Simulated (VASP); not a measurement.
# Al4GaRu2 (P-3m1) in VASP: single point with PBE

Aim: the single point of Al4GaRu2 with PBE.

Everything below comes from runs of VASP 6.6.1. Logs are shortened: lines on timing, memory, paths and dates and some standing lists are left out, and cuts for length are marked.

## Step 1: The cell of the first run

The structure is trigonal, space group P-3m1 (No. 164). The conventional cell has a = 4.355 Å, b = 4.355 Å, c = 8.084 Å, α = 90.00°, β = 90.00°, γ = 120.00°. Within 3.3 Å of Al (site symmetry 3m) lie 3 Al at 2.53 Å and 4 Ru at 2.57 to 2.60 Å. Within 3.4 Å of Al (site symmetry 3m) lie 4 Al at 2.53 to 2.64 Å and 6 Ru at 2.54 to 3.38 Å and 1 Ga at 2.72 Å. Within 3.6 Å of Ga (site symmetry -3m) lie 8 Al at 2.72 to 3.49 Å. Ru (site symmetry 3m) has 10 Al at 2.54 to 3.38 Å and 3 Ru at 3.14 Å within 3.4 Å.

The cell was generated, and may not be a known phase.

## Step 2: Single point, PBE

Contents of INCAR:

```
ALGO = Normal
EDIFF = 1E-6
ENCUT = 500
GGA = PE
GGA_COMPAT = False
ISIF = 2
ISMEAR = 0
LASPH = True
LCHARG = False
LREAL = False
LWAVE = False
NBANDS = 36
NELM = 120
PREC = Accurate
SIGMA = 0.2
```

Contents of KPOINTS:

```
k-points
0
Gamma
  4 4 2
```

Contents of POSCAR:

```
Al4GaRu2
1.0
    4.3554746099      0.0000000029      0.0000000000
   -2.1777373075      3.7719516562      0.0000000000
    0.0000000000      0.0000000000      8.0842197198
Al Ga Ru
4 1 2
Direct
    0.3333333333      0.6666666667      0.7992240011
    0.6666666667      0.3333333333      0.2007759989
    0.0000000000      0.0000000000      0.1634322612
    0.0000000000      0.0000000000      0.8365677388
    0.0000000000      0.0000000000      0.5000000000
    0.3333333333      0.6666666667      0.1167920092
    0.6666666667      0.3333333333      0.8832079908
```

Potentials or basis: VASP PAW PBE potentials, release 64 (Al, Ga_d, Ru_pv).

The run is started by

```sh
$ cat potpaw_PBE.64/Al/POTCAR potpaw_PBE.64/Ga_d/POTCAR potpaw_PBE.64/Ru_pv/POTCAR > POTCAR
$ mpirun -np 1 vasp_std > vasp.out
```

OUTCAR:

```text
EDIFF = 1E-6
   ENCUT = 500
   GGA = PE
   ISIF = 2
   ISMEAR = 0
   LASPH = True
   LREAL = False
   NELM = 120
   PREC = Accurate

 ion  position               nearest neighbor table
   1  0.333  0.667  0.799-   4 2.53   4 2.53   4 2.53   6 2.57   7 2.60   7 2.60   7 2.60
   2  0.667  0.333  0.201-   3 2.53   3 2.53   3 2.53   7 2.57   6 2.60   6 2.60   6 2.60
   3  0.000  0.000  0.163-   2 2.53   2 2.53   2 2.53   6 2.54   6 2.54   6 2.54   4 2.64   5 2.72

   4  0.000  0.000  0.837-   1 2.53   1 2.53   1 2.53   7 2.54   7 2.54   7 2.54   3 2.64   5 2.72

   5  0.000  0.000  0.500-   3 2.72   4 2.72
   6  0.333  0.667  0.117-   3 2.54   3 2.54   3 2.54   1 2.57   2 2.60   2 2.60   2 2.60   7 3.14
                             7 3.14   7 3.14
   7  0.667  0.333  0.883-   4 2.54   4 2.54   4 2.54   2 2.57   1 2.60   1 2.60   1 2.60   6 3.14
                             6 3.14   6 3.14

  LATTYP: Found a hexagonal cell.
 ALAT       =     4.3554746099
 C/A-ratio  =     1.8561053488

  Lattice vectors:

 A1 = (   4.3554746099,   0.0000000029,   0.0000000000)
 A2 = (  -2.1777373075,   3.7719516562,   0.0000000000)
 A3 = (   0.0000000000,   0.0000000000,   8.0842197198)

Analysis of symmetry for initial positions (statically):
=====================================================================
 Subroutine PRICEL returns:
 Original cell was already a primitive cell.

 Routine SETGRP: Setting up the symmetry group for a
 hexagonal supercell.

 Subroutine GETGRP returns: Found 12 space group operations
 (whereof 12 operations were pure point group operations)
 out of a pool of 24 trial point group operations.

The static configuration has the point symmetry D_3d.

Analysis of symmetry for dynamics (positions and initial velocities):
=====================================================================
 Subroutine PRICEL returns:
 Original cell was already a primitive cell.

 Routine SETGRP: Setting up the symmetry group for a
 hexagonal supercell.

 Subroutine GETGRP returns: Found 12 space group operations
 (whereof 12 operations were pure point group operations)
 out of a pool of 24 trial point group operations.

The dynamic configuration has the point symmetry D_3d.

 Subroutine INISYM returns: Found 12 space group operations
 (whereof 12 operations are pure point group operations),
 and found     1 'primitive' translations

----------------------------------------------------------------------------------------

                                     Primitive cell

  volume of cell :     132.8127

  direct lattice vectors                    reciprocal lattice vectors
     4.355474610  0.000000003  0.000000000     0.229596104  0.132557372  0.000000000
    -2.177737308  3.771951656  0.000000000    -0.000000000  0.265114745  0.000000000
     0.000000000  0.000000000  8.084219720     0.000000000  0.000000000  0.123697776

  length of vectors
     4.355474610  4.355474610  8.084219720     0.265114745  0.265114745  0.123697776

  position of ions in fractional coordinates (direct lattice)
     0.333333333  0.666666667  0.799224001
     0.666666667  0.333333333  0.200775999
     0.000000000  0.000000000  0.163432261
     0.000000000  0.000000000  0.836567739
     0.000000000  0.000000000  0.500000000
     0.333333333  0.666666667  0.116792009
     0.666666667  0.333333333  0.883207991

  ion indices of the primitive-cell ions
   primitive index   ion index
                 1           1
                 2           2
                 3           3
                 4           4
                 5           5
                 6           6
                 7           7

----------------------------------------------------------------------------------------

 KPOINTS: k-points

Automatic generation of k-mesh.
 Grid dimensions read from file:
 generate k-points for:    4    4    2

 Generating k-lattice:

  Cartesian coordinates                     Fractional coordinates (reciprocal lattice)
     0.057399026  0.033139343  0.000000000     0.250000000  0.000000000  0.000000000
    -0.000000000  0.066278686  0.000000000    -0.000000000  0.250000000  0.000000000
     0.000000000  0.000000000  0.061848888     0.000000000  0.000000000  0.500000000

  Length of vectors
     0.066278686  0.066278686  0.061848888

  Shift w.r.t. Gamma in fractional coordinates (k-lattice)
     0.000000000  0.000000000  0.000000000

 Subroutine IBZKPT returns following result:
 ===========================================

 Found      8 irreducible k-points:

 Following reciprocal coordinates:
            Coordinates               Weight
  0.000000  0.000000  0.000000      1.000000
  0.250000  0.000000  0.000000      6.000000
  0.500000  0.000000  0.000000      3.000000
  0.250000  0.250000  0.000000      6.000000
  0.000000  0.000000  0.500000      1.000000
  0.250000  0.000000  0.500000      6.000000
  0.500000  0.000000  0.500000      3.000000
  0.250000  0.250000  0.500000      6.000000
   k-points           NKPTS =      8   k-points in BZ     NKDIM =      8   number of bands    NBANDS=     36
   number of dos      NEDOS =    301   number of ions     NIONS =      7
   total plane-waves  NPLWV =  61440
   dimension x,y,z NGX =    32 NGY =   32 NGZ =   60
   dimension x,y,z NGXF=    64 NGYF=   64 NGZF=  120
   ions per type =               4   1   2
   NGX,Y,Z   is equivalent  to a cutoff of  12.21, 12.21, 12.34 a.u.
   NGXF,Y,Z  is equivalent  to a cutoff of  24.43, 24.43, 24.68 a.u.
 SYSTEM =  unknown system
   PREC   = accura    normal or accurate (medium, high low for compatibility)
   ISTART =      0    job   : 0-new  1-cont  2-samecut
   ICHARG =      2    charge: 1-file 2-atom 10-const
   ISPIN  =      1    spin polarized calculation?
   LNONCOLLINEAR =      F non collinear calculations
   LSORBIT =      F    spin-orbit coupling
   LASPH  =      T    aspherical Exc in radial PAW
   ENCUT  =  500.0 eV  36.75 Ry    6.06 a.u.   7.94  7.94 14.74*2*pi/ulx,y,z
   NELM   =    120;   NELMIN=  2; NELMDL= -5     # of ELM steps
   EDIFF  = 0.1E-05   stopping-criterion for ELM
   LREAL  =      F    real-space projection
   EDIFFG = 0.1E-04   stopping-criterion for IOM
   NSW    =      0    number of steps for IOM
   IBRION =     -1    ionic relax: 0-MD 1-quasi-New 2-CG
   NFREE  =      0    steps in history (QN), initial steepest desc. (CG)
   ISIF   =      2    stress and relaxation
   ISYM   =      2    0-nonsym 1-usesym 2-fastsym
   POTIM  = 0.5000    time-step for ionic-motion
   TEBEG  =    0.0;   TEEND  =   0.0 temperature during run
   PSTRESS=    0.0 pullay stress
   NELECT =      53.0000    total number of electrons
   NUPDOWN=      -1.0000    fix difference up-down
   EMIN   =  10.00;   EMAX   =-10.00  energy-range for DOS
   EFERMI =   0.00;   METHOD = LEGACY
   ISMEAR =     0;   SIGMA  =   0.20  broadening in eV -4-tet -1-fermi 0-gaus
   EFERMI_NEDOS =   21; number of points for ismear=-14 and -15
   IALGO  =     38    algorithm
   IMIX   =      4    mixing-type and parameters
     AMIX     =   0.40;   BMIX     =  1.00
     AMIX_MAG =   1.60;   BMIX_MAG =  1.00
  volume/ion in A,a.u.               =      18.97       128.04
  Fermi-wavevector in a.u.,A,eV,Ry     =   1.205277  2.277643 19.765085  1.452693
  Thomas-Fermi vector in A             =   2.340978
   LORBIT       =      0    0 simple, 1 ext, 2 COOP (PROOUT), +10 PAW based schemes
   GGA     = PE    functional components
   LHFCALC =     F    Hartree Fock is set to
   AEXX    =    0.0000 exact exchange contribution
   IVDW    =     0    specifies the selected vdW correction
   LEPSILON=     F    determine dielectric tensor
   LRPA    =     F    only Hartree local field effects (RPA)
 non-spin polarized calculation
 Gauss-broadening in eV      SIGMA  =   0.20
  energy-cutoff  :      500.00
  volume of cell :      132.81
 maximum number of plane-waves:      3384
 NGX is ok and might be reduce to    32

 number of electron      53.0000031 magnetization

 Free energy of the ion-electron system (eV)
  ---------------------------------------------------
  ext. energy  EPLUGINS =         0.00000000
  ---------------------------------------------------
  free energy    TOTEN  =       -36.54695003 eV

  energy without entropy =      -36.52293627  energy(sigma->0) =      -36.53494315

 E-fermi :   6.3671     XC(G=0): -10.1987

 val. band max:        6.1716821071   @ k =   0.2500   0.0000   0.0000
 cond. band min:       6.4829277398   @ k =   0.5000   0.0000   0.0000
 fundamental gap:      0.3112456327
 Fermi energy:         6.3671371544

 k-point     1 :       0.0000    0.0000    0.0000
  band No.  band energies     occupation
      1     -35.7300      2.00000
      2     -35.7300      2.00000
      3     -35.6864      2.00000
      4     -35.6864      2.00000
      5     -35.6676      2.00000
      6     -35.6171      2.00000
[... 28 lines left out ...]
     35      10.0631      0.00000
     36      10.4063      0.00000

 k-point     2 :       0.2500    0.0000    0.0000
  band No.  band energies     occupation
      1     -35.7334      2.00000
      2     -35.7325      2.00000
      3     -35.7033      2.00000
      4     -35.6839      2.00000
      5     -35.6500      2.00000
      6     -35.6189      2.00000
[... 28 lines left out ...]
     35      10.9426      0.00000
     36      11.9317      0.00000

 k-point     3 :       0.5000    0.0000    0.0000
  band No.  band energies     occupation
      1     -35.7364      2.00000
      2     -35.7344      2.00000
      3     -35.7140      2.00000
      4     -35.6817      2.00000
      5     -35.6356      2.00000
      6     -35.6242      2.00000
[... 28 lines left out ...]
     35      10.7198      0.00000
     36      11.1976      0.00000

 k-point     4 :       0.2500    0.2500    0.0000
  band No.  band energies     occupation
      1     -35.7395      2.00000
      2     -35.7295      2.00000
      3     -35.7161      2.00000
      4     -35.6814      2.00000
      5     -35.6362      2.00000
      6     -35.6237      2.00000
[... 28 lines left out ...]
     35      11.5215      0.00000
     36      11.5342      0.00000

 k-point     5 :       0.0000    0.0000    0.5000
  band No.  band energies     occupation
      1     -35.7301      2.00000
      2     -35.7301      2.00000
      3     -35.6864      2.00000
      4     -35.6864      2.00000
      5     -35.6676      2.00000
      6     -35.6171      2.00000
[... 28 lines left out ...]
     35      10.3815      0.00000
     36      10.9276      0.00000

 k-point     6 :       0.2500    0.0000    0.5000
  band No.  band energies     occupation
      1     -35.7334      2.00000
      2     -35.7325      2.00000
      3     -35.7033      2.00000
      4     -35.6839      2.00000
      5     -35.6500      2.00000
      6     -35.6189      2.00000
[... 28 lines left out ...]
     35      11.5456      0.00000
     36      11.8862      0.00000

 k-point     7 :       0.5000    0.0000    0.5000
  band No.  band energies     occupation
      1     -35.7364      2.00000
      2     -35.7344      2.00000
      3     -35.7140      2.00000
      4     -35.6817      2.00000
      5     -35.6356      2.00000
      6     -35.6242      2.00000
[... 28 lines left out ...]
     35      11.0997      0.00000
     36      12.7887      0.00000

 k-point     8 :       0.2500    0.2500    0.5000
  band No.  band energies     occupation
      1     -35.7395      2.00000
      2     -35.7295      2.00000
      3     -35.7161      2.00000
      4     -35.6814      2.00000
      5     -35.6362      2.00000
      6     -35.6237      2.00000
[... 28 lines left out ...]
     35      11.5290      0.00000
     36      11.5717      0.00000

------------------------ aborting loop because EDIFF is reached ----------------------------------------

  FORCE on cell =-STRESS in cart. coord.  units (eV):
  Direction    XX          YY          ZZ          XY          YZ          ZX
  --------------------------------------------------------------------------------------
  -------------------------------------------------------------------------------------
  Total        0.2001391      0.2001391      0.2984957     -0.0000000     -0.0000000     -0.0000000
  in kB        2.4143647      2.4143647      3.6008819     -0.0000000     -0.0000000     -0.0000000
  external PRESSURE =       2.8098705 kB  Pullay stress =       0.0000000 kB

 VOLUME and BASIS-vectors are now :
 -----------------------------------------------------------------------------
  energy-cutoff  :      500.00
  volume of cell :      132.81
      direct lattice vectors                 reciprocal lattice vectors
     4.355474610  0.000000003  0.000000000     0.229596104  0.132557372  0.000000000
    -2.177737308  3.771951656  0.000000000    -0.000000000  0.265114745  0.000000000
     0.000000000  0.000000000  8.084219720     0.000000000  0.000000000  0.123697776

 POSITION                                       TOTAL-FORCE (eV/Angst)
 -----------------------------------------------------------------------------------
     -0.00000      2.51463      6.46110        -0.000000     -0.000000     -0.028182
      2.17774      1.25732      1.62312        -0.000000      0.000000      0.028182
      0.00000      0.00000      1.32122         0.000000      0.000000      0.031141
      0.00000      0.00000      6.76300        -0.000000      0.000000     -0.031141
      0.00000      0.00000      4.04211        -0.000000     -0.000000      0.000000
     -0.00000      2.51463      0.94417        -0.000000      0.000000      0.001160
      2.17774      1.25732      7.14005        -0.000000     -0.000000     -0.001160
 -----------------------------------------------------------------------------------
    total drift:                               -0.000000      0.000000      0.000000

  FREE ENERGIE OF THE ION-ELECTRON SYSTEM (eV)
  ---------------------------------------------------
  free  energy   TOTEN  =       -36.5469500342 eV

  energy  without entropy=      -36.5229362657  energy(sigma->0) =      -36.53494315
```

It took 25 s on 1 thread of Intel Xeon 8481C, shared host; peak memory 0.25 GiB.

What came out:

| Quantity | Value |
| --- | --- |
| Free energy | -36.5470 eV |
| Pressure | 0.3 GPa |
| Largest force | 0.031 eV/Å |
| Band gap on the k mesh | zero (an odd number of electrons rules out a gap without spin polarisation) |

Forces on the atoms (eV/Å):
```
Al   0.000  0.000 -0.028
Al   0.000  0.000  0.028
Al   0.000  0.000  0.031
Al   0.000  0.000 -0.031
Ga   0.000  0.000  0.000
Ru   0.000  0.000  0.001
Ru   0.000  0.000 -0.001
```

Caveat: the k points lie up to 0.42 Å⁻¹ apart, too coarse for converged energies and pressures of a metal.

The gap in the log of VASP goes by the Fermi energy; the results here count the filled bands.